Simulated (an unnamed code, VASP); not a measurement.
# MgGe3N in VASP and in the unnamed code

```
Mg Ge N
1.0
     3.57792    0.00000    0.00000
    -1.78896    3.09857    0.00000
     0.00000    0.00000    8.42914
Mg Ge N
1 3 1
Direct
  0.00000 0.00000 0.02664
  0.33333 0.66667 0.30846
  0.66667 0.33333 0.51027
  0.00000 0.00000 0.69273
  0.33333 0.66667 0.09291
```

Alike in both runs: functional PBE; k mesh 12 × 12 × 4; occupations gaussian, width 0.1 eV; no spin polarisation.

The unnamed code relaxed the structure, and its values are those at the end. VASP's run is a single point on that final structure, the one shown.

|  | VASP | unnamed code |
| --- | --- | --- |
| version | VASP 6.6.1 | unnamed code |
| potentials or method | VASP PAW PBE potentials, release 64 (Mg, Ge_d, N) | scalar-relativistic, plane waves, PAW |
| plane-wave cutoff (eV) | 520 | 420 |
| valence electrons in the cell | 49 | 57 |

The unnamed code gave:

```
gap on the k mesh at the Fermi level (eV) : none
pressure (GPa)                            : 0.0
rms of the force components (eV/Å)        : 0.002
```

Question: What did VASP give for the same quantities?

Answer: gap on the k mesh at the Fermi level (eV): none; pressure (GPa): -0.1; rms of the force components (eV/Å): 0.017.

A gap of «none» marks a metal or a gap that the smearing closes. VASP's potentials hold 49 valence electrons a cell and the unnamed code's 57, so a difference there can come from the potentials and not from the codes.

Run times:

- unnamed code: 229 s of wall time on 1 thread of an Intel Xeon at 2.5 GHz (Skylake/Cascade Lake), started by `dft run input.yaml --threads 1 --pin off --max-ram 2560MiB --backend cpu --events-out ev --progress --plain --runs-dir out`.

Each run was timed once on a shared host, so it is rough. The unnamed code's time covers its whole relaxation, of 7 steps. The unnamed code was a development build. These times show the scale of the cost.
